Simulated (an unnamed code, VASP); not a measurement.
## WS2 in VASP and in the unnamed code

Contents of INCAR:

```
SYSTEM = WS2
PREC     = Accurate       ! precision mode
ENCUT    = 520            ! plane-wave cutoff, eV
EDIFF    = 1E-6           ! SCF threshold, eV
ISMEAR   = 0              ! smearing method
SIGMA    = 0.01           ! smearing width, eV
LREAL    = .False.        ! projectors in reciprocal space
LASPH    = .True.         ! aspherical terms in the spheres
NELM     = 80             ! most SCF steps
ALGO     = Normal         ! electronic algorithm
ISIF     = 2              ! what is computed and relaxed
LWAVE    = .False.        ! write WAVECAR
LCHARG   = .False.        ! write CHGCAR
GGA      = CA             ! functional
NBANDS   = 35             ! bands
```

The input KPOINTS:

```
Automatic mesh
0
Gamma
  12 12 4
  0 0 0
```

POSCAR

```
WS2
1.0
    3.1267848763      0.0000000028      0.0000000000
   -1.5633924406      2.7078751336      0.0000000000
    0.0000000000      0.0000000000     12.1626992007
W S
2 4
Direct
    0.3333333333      0.6666666667      0.2500000000
    0.6666666667      0.3333333333      0.7500000000
    0.3333333333      0.6666666667      0.6215753695
    0.6666666667      0.3333333333      0.1215753695
    0.3333333333      0.6666666667      0.8784246305
    0.6666666667      0.3333333333      0.3784246305
```

Input for the unnamed code:

```yaml
crystal:
  lattice:
    - [3.1267848763, 2.8e-09, 0.0]
    - [-1.5633924406, 2.7078751336, 0.0]
    - [0.0, 0.0, 12.1626992007]
  atoms:
    - { symbol: W, position: [0.3333333333, 0.6666666667, 0.25] }
    - { symbol: W, position: [0.6666666667, 0.3333333333, 0.75] }
    - { symbol: S, position: [0.3333333333, 0.6666666667, 0.6215753695] }
    - { symbol: S, position: [0.6666666667, 0.3333333333, 0.1215753695] }
    - { symbol: S, position: [0.3333333333, 0.6666666667, 0.8784246305] }
    - { symbol: S, position: [0.6666666667, 0.3333333333, 0.3784246305] }
basis:
  ecutwfc: 420
  xc_grid: 2
kpoints:
  mp_grid: { grid: [12, 12, 4] }
  band_path: { path: [VBM, CBM], npoints: 2 }
hamiltonian:
  xc: lda
scf:
  occupations: { method: gaussian, width: 0.01 }
output:
  forces: true
  stress: true
  eigenvalues: true
```

Alike in both runs: task single point; functional LDA; k mesh 12 × 12 × 4; occupations gaussian, width 0.01 eV; no spin polarisation.

|  | VASP | unnamed code |
| --- | --- | --- |
| version | VASP 6.6.1 | unnamed code |
| potentials or method | VASP PAW LDA potentials, release 64 (W_sv, S) | scalar-relativistic, plane waves, PAW |
| plane-wave cutoff (eV) | 520 | 420 |
| valence electrons in the cell | 52 | 52 |

The unnamed code gave:

- gap on the k mesh at the Fermi level (eV): 0.84
- least direct gap on the mesh (eV): 1.88
- pressure (GPa): 0.0
- rms of the force components (eV/Å): 0.001

Question: Estimate VASP's values.

Answer: gap on the k mesh at the Fermi level (eV): 0.85; least direct gap on the mesh (eV): 1.89; pressure (GPa): 0.4; rms of the force components (eV/Å): 0.023.

LDA's correlation is that of Perdew and Zunger in VASP and of Perdew and Wang (1992) in the unnamed code. Atom by atom the forces differ by 0.023 eV/Å (rms over components).

Neither program's run includes spin-orbit coupling.

Run times:

- unnamed code: 3.4 s of wall time on 4 threads of an Intel Xeon Platinum 8488C (Sapphire Rapids), started by `dft run input.yaml --threads 4 --pin off --max-ram 8192MiB --backend cpu --events-out ev --progress --plain --runs-dir out`.

Each time is that of a single run on a host shared with other jobs, which can slow it. A time includes anything else that the run computed. The unnamed code was a development build. These times show the scale of the cost.
